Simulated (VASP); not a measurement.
# NiSO in VASP: a series of runs

The runs below take NiSO through single point, with PBE0, PBE.

All numbers are computed with VASP 6.6.1; they aren't measurements. Logs are shortened: lines on timing, memory, paths and dates and some standing lists are left out, and cuts for length are marked.

## 1. The cell of the first run

The cell holds a slab with vacuum, 3 atoms: a = 3.414 Å, b = 3.414 Å, c = 29.097 Å, α = 90.00°, β = 90.00°, γ = 120.00°.

## 2. Single point, PBE0

The input, POSCAR:

```
NiSO
1.0
    3.4144286794      0.0000000000      0.0000000000
   -1.7072143397      2.9569819757      0.0000000000
    0.0000000000      0.0000000000     29.0965856008
Ni O S
1 1 1
Direct
    0.3333333333      0.6666666667      0.3093952656
    0.6666666667      0.3333333333      0.3383757086
    0.6666666667      0.3333333333      0.2801729561
```

The input, INCAR.step1:

```
PREC = Accurate
ENCUT = 520
EDIFF = 1E-5
ISMEAR = 0
SIGMA = 0.01
LREAL = False
LASPH = True
NELM = 120
ALGO = Normal
ISIF = 2
LWAVE = True
LCHARG = False
LDIPOL = True
IDIPOL = 3
DIPOL = 0.5 0.5 0.309
GGA = PE
NBANDS = 18
GGA_COMPAT = False
NELMDL = -8
```

The input, INCAR.step2:

```
PREC = Accurate
ENCUT = 520
EDIFF = 1E-6
ISMEAR = 0
SIGMA = 0.01
LREAL = False
LASPH = True
NELM = 120
ALGO = Normal
ISIF = 2
LWAVE = False
LCHARG = False
LDIPOL = True
IDIPOL = 3
DIPOL = 0.5 0.5 0.309
GGA = PE
LHFCALC = True
AEXX = 0.25
PRECFOCK = Normal
ISTART = 1
NBANDS = 18
GGA_COMPAT = False
```

The input, KPOINTS:

```
regular mesh
0
Gamma
  6 6 1
```

Potentials or basis: VASP PAW PBE potentials, release 64 (Ni, O, S).

Launch:

```
> cat potpaw_PBE.64/Ni/POTCAR potpaw_PBE.64/O/POTCAR potpaw_PBE.64/S/POTCAR > POTCAR
> cp INCAR.step1 INCAR
> mpirun -np 1 vasp_std > vasp.out
> cp INCAR.step2 INCAR
> mpirun -np 1 vasp_std > vasp.out
```

OUTCAR:

```text
PREC = Accurate
   ENCUT = 520
   EDIFF = 1E-6
   ISMEAR = 0
   LREAL = False
   LASPH = True
   NELM = 120
   ISIF = 2
   GGA = PE
   LHFCALC = True
   AEXX = 0.25
   PRECFOCK = Normal
   ISTART = 1

 ion  position               nearest neighbor table
   1  0.333  0.667  0.309-   2 2.14   2 2.14   2 2.14   3 2.15   3 2.15   3 2.15
   2  0.667  0.333  0.338-   3 1.69   1 2.14   1 2.14   1 2.14
   3  0.667  0.333  0.280-   2 1.69   1 2.15   1 2.15   1 2.15

  LATTYP: Found a hexagonal cell.
 ALAT       =     3.4144286794
 C/A-ratio  =     8.5216556949

  Lattice vectors:

 A1 = (   3.4144286794,   0.0000000000,   0.0000000000)
 A2 = (  -1.7072143397,   2.9569819757,   0.0000000000)
 A3 = (   0.0000000000,   0.0000000000,  29.0965856008)

Analysis of symmetry for initial positions (statically):
=====================================================================
 Subroutine PRICEL returns:
 Original cell was already a primitive cell.

 Routine SETGRP: Setting up the symmetry group for a
 hexagonal supercell.

 Subroutine GETGRP returns: Found  6 space group operations
 (whereof  6 operations were pure point group operations)
 out of a pool of 24 trial point group operations.

The static configuration has the point symmetry C_3v.

Analysis of symmetry for dynamics (positions and initial velocities):
=====================================================================
 Subroutine PRICEL returns:
 Original cell was already a primitive cell.

 Routine SETGRP: Setting up the symmetry group for a
 hexagonal supercell.

 Subroutine GETGRP returns: Found  6 space group operations
 (whereof  6 operations were pure point group operations)
 out of a pool of 24 trial point group operations.

The dynamic configuration has the point symmetry C_3v.

 Subroutine INISYM returns: Found  6 space group operations
 (whereof  6 operations are pure point group operations),
 and found     1 'primitive' translations

----------------------------------------------------------------------------------------

                                     Primitive cell

  volume of cell :     293.7709

  direct lattice vectors                    reciprocal lattice vectors
     3.414428679  0.000000000  0.000000000     0.292874766  0.169091325  0.000000000
    -1.707214340  2.956981976  0.000000000     0.000000000  0.338182650  0.000000000
     0.000000000  0.000000000 29.096585601     0.000000000  0.000000000  0.034368294

  length of vectors
     3.414428679  3.414428679 29.096585601     0.338182650  0.338182650  0.034368294

  position of ions in fractional coordinates (direct lattice)
     0.333333333  0.666666667  0.309395266
     0.666666667  0.333333333  0.338375709
     0.666666667  0.333333333  0.280172956

  ion indices of the primitive-cell ions
   primitive index   ion index
                 1           1
                 2           2
                 3           3

----------------------------------------------------------------------------------------

 KPOINTS: regular mesh

Automatic generation of k-mesh.
 Grid dimensions read from file:
 generate k-points for:    6    6    1

 Generating k-lattice:

  Cartesian coordinates                     Fractional coordinates (reciprocal lattice)
     0.048812461  0.028181887  0.000000000     0.166666667  0.000000000  0.000000000
     0.000000000  0.056363775  0.000000000     0.000000000  0.166666667  0.000000000
     0.000000000  0.000000000  0.034368294     0.000000000  0.000000000  1.000000000

  Length of vectors
     0.056363775  0.056363775  0.034368294

  Shift w.r.t. Gamma in fractional coordinates (k-lattice)
     0.000000000  0.000000000  0.000000000

 Subroutine IBZKPT returns following result:
 ===========================================

 Found      7 irreducible k-points:

 Following reciprocal coordinates:
            Coordinates               Weight
  0.000000  0.000000  0.000000      1.000000
  0.166667  0.000000  0.000000      6.000000
  0.333333  0.000000  0.000000      6.000000
  0.500000 -0.000000  0.000000      3.000000
  0.166667  0.166667  0.000000      6.000000
  0.333333  0.166667  0.000000     12.000000
  0.333333  0.333333  0.000000      2.000000
   k-points           NKPTS =      7   k-points in BZ     NKDIM =     36   number of bands    NBANDS=     18
   number of dos      NEDOS =    301   number of ions     NIONS =      3
   total plane-waves  NPLWV = 169344
   dimension x,y,z NGX =    28 NGY =   28 NGZ =  216
   dimension x,y,z NGXF=    56 NGYF=   56 NGZF=  432
   ions per type =               1   1   1
   NGX,Y,Z   is equivalent  to a cutoff of  13.63, 13.63, 12.34 a.u.
   NGXF,Y,Z  is equivalent  to a cutoff of  27.27, 27.27, 24.68 a.u.
 SYSTEM =  unknown system
   PREC   = accura    normal or accurate (medium, high low for compatibility)
   ISTART =      1    job   : 0-new  1-cont  2-samecut
   ICHARG =      0    charge: 1-file 2-atom 10-const
   ISPIN  =      1    spin polarized calculation?
   LNONCOLLINEAR =      F non collinear calculations
   LSORBIT =      F    spin-orbit coupling
   LASPH  =      T    aspherical Exc in radial PAW
   ENCUT  =  520.0 eV  38.22 Ry    6.18 a.u.   6.35  6.35 54.10*2*pi/ulx,y,z
   NELM   =    120;   NELMIN=  2; NELMDL=  0     # of ELM steps
   EDIFF  = 0.1E-05   stopping-criterion for ELM
   LREAL  =      F    real-space projection
   EDIFFG = 0.1E-04   stopping-criterion for IOM
   NSW    =      0    number of steps for IOM
   IBRION =     -1    ionic relax: 0-MD 1-quasi-New 2-CG
   NFREE  =      0    steps in history (QN), initial steepest desc. (CG)
   ISIF   =      2    stress and relaxation
   ISYM   =      3    0-nonsym 1-usesym 2-fastsym
   POTIM  = 0.5000    time-step for ionic-motion
   TEBEG  =    0.0;   TEEND  =   0.0 temperature during run
   PSTRESS=    0.0 pullay stress
   NELECT =      22.0000    total number of electrons
   NUPDOWN=      -1.0000    fix difference up-down
   EMIN   =  10.00;   EMAX   =-10.00  energy-range for DOS
   EFERMI =   0.00;   METHOD = LEGACY
   ISMEAR =     0;   SIGMA  =   0.01  broadening in eV -4-tet -1-fermi 0-gaus
   EFERMI_NEDOS =   21; number of points for ismear=-14 and -15
   IALGO  =     38    algorithm
   IMIX   =      1    mixing-type and parameters
     AMIX     =   0.40;   BMIX     =  1.00
     AMIX_MAG =   1.60;   BMIX_MAG =  1.00
  volume/ion in A,a.u.               =      97.92       660.82
  Fermi-wavevector in a.u.,A,eV,Ry     =   0.690048  1.304002  6.478640  0.476167
  Thomas-Fermi vector in A             =   1.771306
   LORBIT       =      0    0 simple, 1 ext, 2 COOP (PROOUT), +10 PAW based schemes
   GGA     = PE    functional components
   LHFCALC =     T    Hartree Fock is set to
   PRECFOCK=normal    Normal, Fast or Accurate (Low or Medium for compatibility)
   ENCUT4O =  -1.0   cutoff for four orbital integrals eV
   NKREDX  =     1    reduce k-point grid by
   NKREDY  =     1    reduce k-point grid by
   NKREDZ  =     1    reduce k-point grid by
   AEXX    =    0.2500 exact exchange contribution
   HFSCREEN=    0.0000 screening length (either q_TF or 0.3 A-1)
   HFSCREENC=   0.0000 screening length for correlation (either q_TF or 0.3 A-1)
   ENCUTFOCK=  -1.0 apply spherical cutoff to Coloumb kernel
   IVDW    =     0    specifies the selected vdW correction
   LEPSILON=     F    determine dielectric tensor
   LRPA    =     F    only Hartree local field effects (RPA)
 non-spin polarized calculation
 Gauss-broadening in eV      SIGMA  =   0.01
  energy-cutoff  :      520.00
  volume of cell :      293.77
 maximum number of plane-waves:      7959
 NGX is ok and might be reduce to    28
  NGX = 20; NGY = 20; NGZ =180

 number of electron      22.0000002 magnetization

 dipolmoment           0.000000      0.000000      0.094868 electrons x Angstroem

 Free energy of the ion-electron system (eV)
  ---------------------------------------------------
  ext. energy  EPLUGINS =         0.00000000
  ---------------------------------------------------
  free energy    TOTEN  =       -20.40565049 eV

  energy without entropy =      -20.40565049  energy(sigma->0) =      -20.40565049

 E-fermi :  -3.0461     XC(G=0):  -1.5023

 val. band max:       -3.1123436162   @ k =   0.0000   0.0000   0.0000
 cond. band min:      -2.2340994135   @ k =   0.3333   0.3333   0.0000
 fundamental gap:      0.8782442028
 Fermi energy:        -3.0460965133

 k-point     1 :       0.0000    0.0000    0.0000
  band No.  band energies     occupation
      1     -27.7734      2.00000
      2     -19.4041      2.00000
      3     -11.7097      2.00000
      4     -11.5293      2.00000
      5     -11.5293      2.00000
      6      -7.8752      2.00000
      7      -7.8752      2.00000
      8      -6.9747      2.00000
      9      -5.5297      2.00000
     10      -5.5297      2.00000
     11      -3.1123      2.00000
     12      -1.9003      0.00000
     13      -1.9003      0.00000
     14       0.2058      0.00000
     15       0.7287      0.00000
     16       1.4095      0.00000
     17       2.2358      0.00000
     18       2.3026      0.00000

 k-point     2 :       0.1667    0.0000    0.0000
  band No.  band energies     occupation
      1     -27.6924      2.00000
      2     -19.2364      2.00000
      3     -12.0405      2.00000
      4     -11.4031      2.00000
      5     -11.4002      2.00000
      6      -8.0967      2.00000
      7      -8.0424      2.00000
      8      -7.0374      2.00000
      9      -5.9968      2.00000
     10      -5.7095      2.00000
     11      -3.9015      2.00000
     12      -1.9799      0.00000
     13      -1.6014      0.00000
     14       0.7483      0.00000
     15       1.2570      0.00000
     16       1.9354      0.00000
     17       2.7153      0.00000
     18       2.8423      0.00000

 k-point     3 :       0.3333    0.0000    0.0000
  band No.  band energies     occupation
      1     -27.5277      2.00000
      2     -18.8479      2.00000
      3     -12.7192      2.00000
      4     -11.1088      2.00000
      5     -11.0936      2.00000
      6      -8.5176      2.00000
      7      -8.4757      2.00000
      8      -7.2929      2.00000
      9      -6.7389      2.00000
     10      -6.2606      2.00000
     11      -5.0026      2.00000
     12      -1.8923      0.00000
     13      -0.6175      0.00000
     14       2.0618      0.00000
     15       2.5632      0.00000
     16       3.1318      0.00000
     17       3.7849      0.00000
     18       4.1088      0.00000

 k-point     4 :       0.5000   -0.0000    0.0000
  band No.  band energies     occupation
      1     -27.4439      2.00000
      2     -18.6158      2.00000
      3     -13.0705      2.00000
      4     -10.9397      2.00000
      5     -10.9391      2.00000
      6      -8.8045      2.00000
      7      -8.6425      2.00000
      8      -7.4415      2.00000
      9      -7.0920      2.00000
     10      -6.5893      2.00000
     11      -5.3152      2.00000
     12      -1.7960      0.00000
     13      -0.0668      0.00000
     14       2.8755      0.00000
     15       3.6886      0.00000
     16       4.6521      0.00000
     17       4.8064      0.00000
     18       5.2025      0.00000

 k-point     5 :       0.1667    0.1667    0.0000
  band No.  band energies     occupation
      1     -27.5695      2.00000
      2     -18.9545      2.00000
      3     -12.4581      2.00000
      4     -11.3115      2.00000
      5     -11.1366      2.00000
      6      -8.6582      2.00000
      7      -8.0602      2.00000
      8      -7.2095      2.00000
      9      -6.6169      2.00000
     10      -6.1418      2.00000
     11      -4.8118      2.00000
     12      -2.1412      0.00000
     13      -0.7612      0.00000
     14       1.7249      0.00000
     15       2.2416      0.00000
     16       2.9356      0.00000
     17       3.6401      0.00000
     18       3.8392      0.00000

 k-point     6 :       0.3333    0.1667    0.0000
  band No.  band energies     occupation
      1     -27.4450      2.00000
      2     -18.6236      2.00000
      3     -12.7738      2.00000
      4     -11.3124      2.00000
      5     -10.8860      2.00000
      6      -9.2165      2.00000
      7      -8.0765      2.00000
      8      -7.4185      2.00000
      9      -7.2954      2.00000
     10      -6.5178      2.00000
     11      -5.5179      2.00000
     12      -2.1191      0.00000
     13       0.2177      0.00000
     14       3.4025      0.00000
     15       3.9568      0.00000
     16       4.4036      0.00000
     17       4.6542      0.00000
     18       5.2203      0.00000

 k-point     7 :       0.3333    0.3333    0.0000
  band No.  band energies     occupation
      1     -27.4042      2.00000
      2     -18.5067      2.00000
      3     -12.3212      2.00000
      4     -11.9340      2.00000
      5     -10.8059      2.00000
      6      -9.5296      2.00000
      7      -7.8304      2.00000
      8      -7.6565      2.00000
      9      -7.3253      2.00000
     10      -6.6112      2.00000
     11      -5.9825      2.00000
     12      -2.2341      0.00000
     13       0.7401      0.00000
     14       4.7192      0.00000
     15       4.9179      0.00000
     16       5.6034      0.00000
     17       5.9959      0.00000
     18       6.1810      0.00000

------------------------ aborting loop because EDIFF is reached ----------------------------------------

 vacuum level on the upper side and lower side of the slab       (xc-potential included)         0.738        -0.954

  FORCE on cell =-STRESS in cart. coord.  units (eV):
  Direction    XX          YY          ZZ          XY          YZ          ZX
  --------------------------------------------------------------------------------------
  -------------------------------------------------------------------------------------
  Total       -0.1184680     -0.1184680     -1.2331119      0.0000000      0.0000000     -0.0000000
  in kB       -0.6461045     -0.6461045     -6.7251862      0.0000000      0.0000000     -0.0000000
  external PRESSURE =      -2.6724651 kB  Pullay stress =       0.0000000 kB

 VOLUME and BASIS-vectors are now :
 -----------------------------------------------------------------------------
  energy-cutoff  :      520.00
  volume of cell :      293.77
      direct lattice vectors                 reciprocal lattice vectors
     3.414428679  0.000000000  0.000000000     0.292874766  0.169091325  0.000000000
    -1.707214340  2.956981976  0.000000000     0.000000000  0.338182650  0.000000000
     0.000000000  0.000000000 29.096585601     0.000000000  0.000000000  0.034368294

 POSITION                                       TOTAL-FORCE (eV/Angst)
 -----------------------------------------------------------------------------------
     -0.00000      1.97132      9.00235         0.000000      0.000000      0.461053
      1.70721      0.98566      9.84558        -0.000000     -0.000000     -0.943003
      1.70721      0.98566      8.15208        -0.000000      0.000000      0.481949
 -----------------------------------------------------------------------------------
    total drift:                                0.000000     -0.000000      0.001099

  FREE ENERGIE OF THE ION-ELECTRON SYSTEM (eV)
  ---------------------------------------------------
  free  energy   TOTEN  =       -20.4056504876 eV

  energy  without entropy=      -20.4056504876  energy(sigma->0) =      -20.40565049

 vacuum level on the upper side and lower side of the slab         2.218         0.493
```

Wall time 40 min (1 thread of AMD EPYC 7R43 (Zen 3), shared host); peak memory 0.44 GiB.

What came out:

```
Free energy            : -20.4057 eV
Largest force          : 0.943 eV/Å
Band gap on the k mesh : 0.88 eV (least direct gap 1.21 eV)
```

Forces in eV/Å, atoms in the order of the input:
```
Ni   0.000  0.000  0.461
O    0.000  0.000 -0.943
S    0.000  0.000  0.482
```

Caveat: the PAW data sets were made with another functional, which shifts forces and pressure a little. Spin polarisation is off, so any magnetic state and its effect on volume and gap are missing.

[end of part 1 of 2]
